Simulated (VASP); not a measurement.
# SiC (F-43m) in VASP: further runs

Runs on SiC. Level: PBE+D3(BJ). Tasks: relaxation of cell and atoms.

Program: VASP 6.6.1. These are calculated values, not measurements. Logs are shortened: lines on timing, memory, paths and dates and some standing lists are left out, and cuts for length are marked.

### 1 The cell of the first run

Symmetry: F-43m, No. 216, cubic system. The conventional cell has a = 3.918 Å, b = 3.918 Å, c = 3.918 Å, α = 90.00°, β = 90.00°, γ = 90.00°. Within 2.3 Å of Si (site symmetry -43m) lie 4 C at 1.70 Å. Within 2.3 Å of C (site symmetry -43m) lie 4 Si at 1.70 Å.

### 2 Relaxation of cell and atoms, PBE+D3(BJ), target pressure 125 GPa, at which the enthalpy is minimised

File INCAR:

```
SYSTEM = SiC
ALGO = Normal
EDIFF = 1E-7
EDIFFG = -0.004
ENCUT = 600
GGA = PE
GGA_COMPAT = .False.
IBRION = 2
ISIF = 3
ISMEAR = 0
IVDW = 12
LASPH = .True.
LCHARG = .False.
LREAL = .False.
LWAVE = .False.
NELM = 120
NELMIN = 4
NSW = 70
PREC = Accurate
PSTRESS = 1250.0
SIGMA = 0.02
```

File KPOINTS:

```
k-points
0
Gamma
  16 16 16
  0 0 0
```

File POSCAR:

```
SiC
1.0
    0.0000000000      1.9589738812      1.9589738812
    1.9589738812      0.0000000000      1.9589738812
    1.9589738812      1.9589738812      0.0000000000
Si C
1 1
Direct
    0.0000000000      0.0000000000      0.0000000000
    0.2500000000      0.2500000000      0.2500000000
```

Potentials or basis: VASP PAW PBE potentials, release 64 (Si, C).

Command:

```
$ cat potpaw_PBE.64/Si/POTCAR potpaw_PBE.64/C/POTCAR > POTCAR
$ mpirun -np 1 vasp_std > vasp.out
```

OUTCAR:

```text
SYSTEM = SiC
   EDIFF = 1E-7
   EDIFFG = -0.004
   ENCUT = 600
   GGA = PE
   IBRION = 2
   ISIF = 3
   ISMEAR = 0
   IVDW = 12
   LASPH = .True.
   LREAL = .False.
   NELM = 120
   NELMIN = 4
   NSW = 70
   PREC = Accurate
   PSTRESS = 1250.0
 IVDW          = 12

 ion  position               nearest neighbor table
   1  0.000  0.000  0.000-   2 1.70   2 1.70   2 1.70   2 1.70
   2  0.250  0.250  0.250-   1 1.70   1 1.70   1 1.70   1 1.70

  LATTYP: Found a face centered cubic cell.
 ALAT       =     3.9179477624

  Lattice vectors:

 A1 = (   0.0000000000,   1.9589738812,   1.9589738812)
 A2 = (   1.9589738812,   0.0000000000,   1.9589738812)
 A3 = (   1.9589738812,   1.9589738812,   0.0000000000)

Analysis of symmetry for initial positions (statically):
=====================================================================
 Subroutine PRICEL returns:
 Original cell was already a primitive cell.

 Routine SETGRP: Setting up the symmetry group for a
 face centered cubic supercell.

 Subroutine GETGRP returns: Found 24 space group operations
 (whereof 24 operations were pure point group operations)
 out of a pool of 48 trial point group operations.

The static configuration has the point symmetry T_d .

Analysis of symmetry for dynamics (positions and initial velocities):
=====================================================================
 Subroutine PRICEL returns:
 Original cell was already a primitive cell.

 Routine SETGRP: Setting up the symmetry group for a
 face centered cubic supercell.

 Subroutine GETGRP returns: Found 24 space group operations
 (whereof 24 operations were pure point group operations)
 out of a pool of 48 trial point group operations.

The dynamic configuration has the point symmetry T_d .

 Subroutine INISYM returns: Found 24 space group operations
 (whereof 24 operations are pure point group operations),
 and found     1 'primitive' translations

----------------------------------------------------------------------------------------

                                     Primitive cell

  volume of cell :      15.0354

  direct lattice vectors                    reciprocal lattice vectors
     0.000000000  1.958973881  1.958973881    -0.255235664  0.255235664  0.255235664
     1.958973881  0.000000000  1.958973881     0.255235664 -0.255235664  0.255235664
     1.958973881  1.958973881  0.000000000     0.255235664  0.255235664 -0.255235664

  length of vectors
     2.770407431  2.770407431  2.770407431     0.442081139  0.442081139  0.442081139

  position of ions in fractional coordinates (direct lattice)
     0.000000000  0.000000000  0.000000000
     0.250000000  0.250000000  0.250000000

  ion indices of the primitive-cell ions
   primitive index   ion index
                 1           1
                 2           2

----------------------------------------------------------------------------------------

 KPOINTS: k-points

Automatic generation of k-mesh.
 Grid dimensions read from file:
 generate k-points for:   16   16   16

 Generating k-lattice:

  Cartesian coordinates                     Fractional coordinates (reciprocal lattice)
    -0.015952229  0.015952229  0.015952229     0.062500000  0.000000000  0.000000000
     0.015952229 -0.015952229  0.015952229     0.000000000  0.062500000  0.000000000
     0.015952229  0.015952229 -0.015952229     0.000000000  0.000000000  0.062500000

  Length of vectors
     0.027630071  0.027630071  0.027630071

  Shift w.r.t. Gamma in fractional coordinates (k-lattice)
     0.000000000  0.000000000  0.000000000

 Subroutine IBZKPT returns following result:
 ===========================================

 Found    145 irreducible k-points:

 Following reciprocal coordinates:
            Coordinates               Weight
  0.000000  0.000000  0.000000      1.000000
  0.062500  0.000000  0.000000      8.000000
  0.125000  0.000000  0.000000      8.000000
  0.187500  0.000000  0.000000      8.000000
  0.250000  0.000000  0.000000      8.000000
  0.312500  0.000000  0.000000      8.000000
[... 16 lines left out ...]
 -0.125000  0.062500  0.000000     24.000000
 -0.062500  0.062500  0.000000     12.000000
 [... further k-points ...]
   k-points           NKPTS =    145   k-points in BZ     NKDIM =    145   number of bands    NBANDS=      8
   number of dos      NEDOS =    301   number of ions     NIONS =      2
   total plane-waves  NPLWV =  13824
   dimension x,y,z NGX =    24 NGY =   24 NGZ =   24
   dimension x,y,z NGXF=    48 NGYF=   48 NGZF=   48
   ions per type =               1   1
   NGX,Y,Z   is equivalent  to a cutoff of  14.40, 14.40, 14.40 a.u.
   NGXF,Y,Z  is equivalent  to a cutoff of  28.80, 28.80, 28.80 a.u.
 SYSTEM =  SiC
   PREC   = accura    normal or accurate (medium, high low for compatibility)
   ISTART =      0    job   : 0-new  1-cont  2-samecut
   ICHARG =      2    charge: 1-file 2-atom 10-const
   ISPIN  =      1    spin polarized calculation?
   LNONCOLLINEAR =      F non collinear calculations
   LSORBIT =      F    spin-orbit coupling
   LASPH  =      T    aspherical Exc in radial PAW
   ENCUT  =  600.0 eV  44.10 Ry    6.64 a.u.   5.53  5.53  5.53*2*pi/ulx,y,z
   NELM   =    120;   NELMIN=  4; NELMDL= -5     # of ELM steps
   EDIFF  = 0.1E-06   stopping-criterion for ELM
   LREAL  =      F    real-space projection
   EDIFFG = -.4E-02   stopping-criterion for IOM
   NSW    =     70    number of steps for IOM
   IBRION =      2    ionic relax: 0-MD 1-quasi-New 2-CG
   NFREE  =      1    steps in history (QN), initial steepest desc. (CG)
   ISIF   =      3    stress and relaxation
   ISYM   =      2    0-nonsym 1-usesym 2-fastsym
   POTIM  = 0.5000    time-step for ionic-motion
   TEBEG  =    0.0;   TEEND  =   0.0 temperature during run
   PSTRESS= 1250.0 pullay stress
   NELECT =       8.0000    total number of electrons
   NUPDOWN=      -1.0000    fix difference up-down
   EMIN   =  10.00;   EMAX   =-10.00  energy-range for DOS
   EFERMI =   0.00;   METHOD = LEGACY
   ISMEAR =     0;   SIGMA  =   0.02  broadening in eV -4-tet -1-fermi 0-gaus
   EFERMI_NEDOS =   21; number of points for ismear=-14 and -15
   IALGO  =     38    algorithm
   IMIX   =      4    mixing-type and parameters
     AMIX     =   0.40;   BMIX     =  1.00
     AMIX_MAG =   1.60;   BMIX_MAG =  1.00
  volume/ion in A,a.u.               =       7.52        50.73
  Fermi-wavevector in a.u.,A,eV,Ry     =   1.326578  2.506869 23.943664  1.759810
  Thomas-Fermi vector in A             =   2.455955
   LORBIT       =      0    0 simple, 1 ext, 2 COOP (PROOUT), +10 PAW based schemes
   GGA     = PE    functional components
   LHFCALC =     F    Hartree Fock is set to
   AEXX    =    0.0000 exact exchange contribution
   IVDW    =    12    specifies the selected vdW correction
   LEPSILON=     F    determine dielectric tensor
   LRPA    =     F    only Hartree local field effects (RPA)
 conjugate gradient relaxation of ions
 non-spin polarized calculation
 Gauss-broadening in eV      SIGMA  =   0.02
  energy-cutoff  :      600.00
  volume of cell :       15.04
 maximum number of plane-waves:       531
 NGX is ok and might be reduce to    24

--------------------------------------- Ionic step        1  -------------------------------------------

 number of electron       8.0000000 magnetization

 Free energy of the ion-electron system (eV)
  ---------------------------------------------------
  ext. energy  EPLUGINS =         0.00000000
  ---------------------------------------------------
  free energy    TOTEN  =       -13.15500176 eV

  energy without entropy =      -13.15500176  energy(sigma->0) =      -13.15500176

------------------------ aborting loop because EDIFF is reached ----------------------------------------

 Edisp (eV)   -0.83004

 E8    (eV) :    -0.3111

  FORCE on cell =-STRESS in cart. coord.  units (eV):
  Direction    XX          YY          ZZ          XY          YZ          ZX
  --------------------------------------------------------------------------------------
  -------------------------------------------------------------------------------------
  Total      11.67815    11.67815    11.67815     0.00000     0.00000     0.00000
  in kB    1244.42542  1244.42542  1244.42542     0.00000     0.00000     0.00000
  external pressure =       -5.57 kB  Pullay stress =     1250.00 kB

 VOLUME and BASIS-vectors are now :
 -----------------------------------------------------------------------------
  energy-cutoff  :      600.00
  volume of cell :       15.04
      direct lattice vectors                 reciprocal lattice vectors
     0.000000000  1.958973881  1.958973881    -0.255235664  0.255235664  0.255235664
     1.958973881  0.000000000  1.958973881     0.255235664 -0.255235664  0.255235664
     1.958973881  1.958973881  0.000000000     0.255235664  0.255235664 -0.255235664
[... 50 lines left out ...]
  FREE ENERGIE OF THE ION-ELECTRON SYSTEM (eV)
  ---------------------------------------------------
  free  energy   TOTEN  =       -13.9404773544 eV

  energy  without entropy=      -13.9404773544  energy(sigma->0) =      -13.94047735

  enthalpy is  TOTEN    =        -2.2543600556 eV   P V=       11.6861172988

--------------------------------------- Ionic step        3  -------------------------------------------

 number of electron       8.0000000 magnetization

 Free energy of the ion-electron system (eV)
  ---------------------------------------------------
  ext. energy  EPLUGINS =         0.00000000
  ---------------------------------------------------
  free energy    TOTEN  =       -13.14341382 eV

  energy without entropy =      -13.14341382  energy(sigma->0) =      -13.14341382

 E-fermi :  12.2458     XC(G=0): -12.8130

 val. band max:       12.1233884812   @ k =  -0.0625   0.0625   0.0000
 cond. band min:      13.1138656133   @ k =   0.5000   0.5000   0.0000
 fundamental gap:      0.9904771321
 Fermi energy:        12.2457915279

 k-point     1 :       0.0000    0.0000    0.0000
  band No.  band energies     occupation
      1      -6.0098      2.00000
      2      12.1181      2.00000
      3      12.1181      2.00000
      4      12.1181      2.00000
      5      22.0654      0.00000
      6      22.0654      0.00000
      7      22.0654      0.00000
      8      22.2498      0.00000

 k-point     2 :       0.0625    0.0000    0.0000
  band No.  band energies     occupation
      1      -5.9123      2.00000
      2      11.6728      2.00000
      3      12.0633      2.00000
      4      12.0633      2.00000
      5      21.8696      0.00000
      6      22.1924      0.00000
      7      22.1924      0.00000
      8      22.6627      0.00000
[... 221 lines left out ...]
 k-point    23 :      -0.1250    0.0625    0.0000
  band No.  band energies     occupation
      1      -5.3951      2.00000
      2       9.9825      2.00000
      3      11.2767      2.00000
      4      12.0598      2.00000
      5      21.5680      0.00000
      6      22.4226      0.00000
      7      22.7798      0.00000
      8      23.6247      0.00000

 k-point    24 :      -0.0625    0.0625    0.0000
  band No.  band energies     occupation
      1      -5.7501      2.00000
      2      11.1720      2.00000
      3      11.6506      2.00000
      4      12.1234      2.00000
      5      21.7246      0.00000
      6      22.2320      0.00000
      7      22.4973      0.00000
      8      23.1111      0.00000

 [... further k-points ...]

------------------------ aborting loop because EDIFF is reached ----------------------------------------

 Edisp (eV)   -0.83082

 E8    (eV) :    -0.3114

  FORCE on cell =-STRESS in cart. coord.  units (eV):
  Direction    XX          YY          ZZ          XY          YZ          ZX
  --------------------------------------------------------------------------------------
  -------------------------------------------------------------------------------------
  Total      11.72141    11.72141    11.72141     0.00000    -0.00000     0.00000
  in kB    1250.18927  1250.18927  1250.18927     0.00000    -0.00000     0.00000
  external pressure =        0.19 kB  Pullay stress =     1250.00 kB

 VOLUME and BASIS-vectors are now :
 -----------------------------------------------------------------------------
  energy-cutoff  :      600.00
  volume of cell :       15.02
      direct lattice vectors                 reciprocal lattice vectors
     0.000000000  1.958370386  1.958370386    -0.255314318  0.255314318  0.255314318
     1.958370386  0.000000000  1.958370386     0.255314318 -0.255314318  0.255314318
     1.958370386  1.958370386 -0.000000000     0.255314318  0.255314318 -0.255314318

 POSITION                                       TOTAL-FORCE (eV/Angst)
 -----------------------------------------------------------------------------------
      0.00000      0.00000      0.00000         0.000000      0.000000      0.000000
      0.97919      0.97919      0.97919        -0.000000     -0.000000     -0.000000
 -----------------------------------------------------------------------------------
    total drift:                               -0.000000     -0.000000     -0.000000

  FREE ENERGIE OF THE ION-ELECTRON SYSTEM (eV)
  ---------------------------------------------------
  free  energy   TOTEN  =       -13.9742325615 eV

  energy  without entropy=      -13.9742325615  energy(sigma->0) =      -13.97423256

  enthalpy is  TOTEN    =        -2.2546018837 eV   P V=       11.7196306778

 reached required accuracy - stopping structural energy minimisation
```

Wall time 27 s (1 thread of Intel Xeon 8481C, shared host); peak memory 0.16 GiB.

Results:

| Quantity | Value |
| --- | --- |
| Free energy | -13.9742 eV |
| Relaxed volume | 7.51 Å³/atom |
| Relaxed cell | a = 2.770 Å, b = 2.770 Å, c = 2.770 Å, α = 60.00°, β = 60.00°, γ = 60.00° |
| Space group after relaxing (to 0.1 Å) | F-43m (No. 216) |
| Energy change on relaxing (the run minimises the enthalpy) | +5.4 meV/atom |
| Ionic steps | 3 |
| Pressure after relaxing | 125.0 GPa |
| Band gap on the k mesh | 0.99 eV (least direct gap 4.77 eV) |
| Dispersion energy per atom | -0.415 eV |

Step by step:
```csv
step,energy change (eV),largest force (eV/Å),pressure (GPa),volume (Å³)
1,0.0000,0.0000,124.44,15.04
2,0.0446,0.0000,126.82,14.98
3,0.0108,0.0000,125.02,15.02
```

Final structure:
```xyz
2
Lattice="0.0000 1.9584 1.9584 1.9584 0.0000 1.9584 1.9584 1.9584 0.0000" Properties=species:S:1:pos:R:3 pbc="T T T"
Si    0.0000    0.0000    0.0000
C     0.9792    0.9792    0.9792
```

Levels at points of the mesh, in eV from the valence-band top:
```csv
k point,band 1,band 2,band 3,band 4,band 5,band 6,band 7,band 8
"(0.00, 0.00, 0.00)",-18.13,-0.01,-0.01,-0.01,9.94,9.94,9.94,10.13
"(0.50, 0.00, 0.00)",-13.21,-10.50,-1.08,-1.08,8.59,8.65,8.65,11.89
"(0.50, 0.50, 0.00)",-11.41,-8.99,-3.78,-3.78,0.99,5.64,18.06,18.06
```

Caveat: the cell is relaxed towards a set pressure, so the run minimises the enthalpy, not the energy. A k mesh can miss the band edges.

### 3 Relaxation of cell and atoms, PBE+D3(BJ), target pressure 250 GPa, at which the enthalpy is minimised

This run uses another cell than the first one, of 6.42 Å³/atom.

File INCAR:

```
ALGO = Normal
EDIFF = 1E-7
EDIFFG = -0.004
ENCUT = 600
GGA = PE
GGA_COMPAT = False
IBRION = 2
ISIF = 3
ISMEAR = 0
IVDW = 12
LASPH = True
LCHARG = False
LREAL = False
LWAVE = False
NELM = 120
NELMIN = 4
NSW = 70
PREC = Accurate
PSTRESS = 2500.0
SIGMA = 0.02
```

File KPOINTS:

```
k-points
0
Gamma
  16 16 16
```

File POSCAR:

```
SiC
1.0
    0.0000000000      1.8586405095      1.8586405095
    1.8586405095      0.0000000000      1.8586405095
    1.8586405095      1.8586405095      0.0000000000
Si C
1 1
Direct
    0.0000000000      0.0000000000      0.0000000000
    0.2500000000      0.2500000000      0.2500000000
```

Potentials or basis: VASP PAW PBE potentials, release 64 (Si, C).

Command:

```
$ cat potpaw_PBE.64/Si/POTCAR potpaw_PBE.64/C/POTCAR > POTCAR
$ mpirun -np 1 vasp_std > vasp.out
```

Run time: 19 s. Hardware: 1 thread of Intel Xeon 8481C, shared host; peak memory 0.16 GiB.

It converged, with:

| Quantity | Value |
| --- | --- |
| Free energy | -11.4922 eV |
| Relaxed volume | 6.42 Å³/atom |
| Relaxed cell | a = 2.628 Å, b = 2.628 Å, c = 2.628 Å, α = 60.00°, β = 60.00°, γ = 60.00° |
| Space group after relaxing (to 0.1 Å) | F-43m (No. 216) |
| Energy change on relaxing (the run minimises the enthalpy) | +7.2 meV/atom |
| Ionic steps | 3 |
| Pressure after relaxing | 250.0 GPa |
| Band gap on the k mesh | 0.76 eV (least direct gap 4.80 eV) |
| Dispersion energy per atom | -0.487 eV |

Step by step:
| step | energy change (eV) | largest force (eV/Å) | pressure (GPa) | volume (Å³) |
| --- | --- | --- | --- | --- |
| 1 | 0.0000 | 0.0000 | 249.32 | 12.84 |
| 2 | 0.0789 | 0.0000 | 253.17 | 12.79 |
| 3 | 0.0143 | 0.0000 | 250.02 | 12.83 |

Final structure:
```
Si C
1.0
     0.00000    1.85820    1.85820
     1.85820    0.00000    1.85820
     1.85820    1.85820    0.00000
Si C
1 1
Direct
  0.00000 0.00000 0.00000
  0.25000 0.25000 0.25000
```

Levels at points of the mesh, in eV from the valence-band top:
```csv
k point,band 1,band 2,band 3,band 4,band 5,band 6,band 7,band 8
"(0.00, 0.00, 0.00)",-19.63,-0.02,-0.02,-0.02,11.57,11.57,11.57,12.18
"(0.50, 0.00, 0.00)",-13.91,-11.61,-1.07,-1.07,9.46,9.46,10.32,12.87
"(0.50, 0.50, 0.00)",-11.92,-9.73,-4.05,-4.05,0.76,6.48,20.24,20.24
```

Caveat: the cell is relaxed towards a set pressure, so the run minimises the enthalpy, not the energy; semilocal functionals underestimate gaps, and a narrow one can read as zero. A k mesh can miss the band edges.

[end of part 1 of 3]
